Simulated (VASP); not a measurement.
**Cl: single point with r2SCAN**

Crystal: Cl.

```xyz
16
Lattice="12.5490 0.0000 0.0000 0.0000 12.5490 0.0000 0.0000 0.0000 5.0113" Properties=species:S:1:pos:R:3 pbc="T T T"
Cl    1.2147    2.2118    0.5471
Cl    4.0627    7.4892    3.0527
Cl   11.3343   10.3372    0.5471
Cl    8.4863    5.0598    3.0527
Cl    7.4892    4.0627    4.4642
Cl   10.3372   11.3343    1.9586
Cl    5.0598    8.4863    4.4642
Cl    2.2118    1.2147    1.9586
Cl    5.0598    4.0627    1.9586
Cl    2.2118   11.3343    4.4642
Cl    7.4892    8.4863    1.9586
Cl   10.3372    1.2147    4.4642
Cl   11.3343    2.2118    3.0527
Cl    8.4863    7.4892    0.5471
Cl    1.2147   10.3372    3.0527
Cl    4.0627    5.0598    0.5471
```

| Quantity | Value |
| --- | --- |
| Program | VASP 6.6.1 |
| Task | single point |
| Functional | r2SCAN |
| Potentials or basis | VASP PAW PBE potentials, release 64 (Cl) |
| Cutoff | 520 eV |
| k mesh | 2 × 2 × 6 |
| Occupations | gaussian, width 0.02 eV |
| Spin | no spin polarisation |
| Dipole correction | no |
| Further INCAR settings | LREAL = Auto; ALGO = Normal; EDIFF = 1e-06; NBANDS = 70 |

```yaml
Pressure: -0.3 GPa
Largest_force: 0.201 eV/Å
Band_gap_on_the_k_mesh: 3.15 eV (least direct gap 3.16 eV)
```

Forces in eV/Å, atoms in the order of the input:
```
Cl   0.100 -0.102  0.141
Cl   0.102  0.100  0.141
Cl  -0.100  0.102  0.141
Cl  -0.102 -0.100  0.141
Cl   0.100  0.102 -0.141
Cl   0.102 -0.100 -0.141
Cl  -0.100 -0.102 -0.141
Cl  -0.102  0.100 -0.141
Cl  -0.100  0.102 -0.141
Cl  -0.102 -0.100 -0.141
Cl   0.100 -0.102 -0.141
Cl   0.102  0.100 -0.141
Cl  -0.100 -0.102  0.141
Cl  -0.102  0.100  0.141
Cl   0.100  0.102  0.141
Cl   0.102 -0.100  0.141
```

Stress tensor (GPa, compression positive):
```
-0.20  0.00  0.00
 0.00 -0.20  0.00
 0.00  0.00 -0.38
```

Levels at points of the mesh, in eV from the valence-band top:
```tsv
k point	band 52	band 53	band 54	band 55	band 56	band 57	band 58	band 59	band 60	band 61
(0.00, 0.00, 0.00)	-0.24	-0.03	-0.03	-0.01	-0.01	3.20	3.20	3.23	3.24	3.24
(0.50, 0.00, 0.00)	-0.28	-0.02	-0.02	-0.02	-0.02	3.20	3.20	3.21	3.21	3.27
(0.50, 0.50, 0.00)	-0.26	-0.03	-0.03	0.00	0.00	3.18	3.18	3.24	3.24	3.25
(0.00, 0.00, 0.50)	-0.06	-0.04	-0.04	-0.01	-0.01	3.22	3.22	3.26	3.26	3.29
(0.50, 0.00, 0.50)	-0.06	-0.03	-0.03	-0.03	-0.03	3.24	3.24	3.24	3.24	3.31
(0.50, 0.50, 0.50)	-0.06	-0.04	-0.04	-0.03	-0.03	3.23	3.23	3.26	3.26	3.28
```

It took 46 min on 1 thread of Oxide Virtual Turin-like Processor (shared host), peak memory 1 GiB.

Caveat: the PAW data sets were made with another functional, which shifts forces and pressure a little. r2SCAN opens gaps a little over a GGA but as a rule still falls short of measured ones.
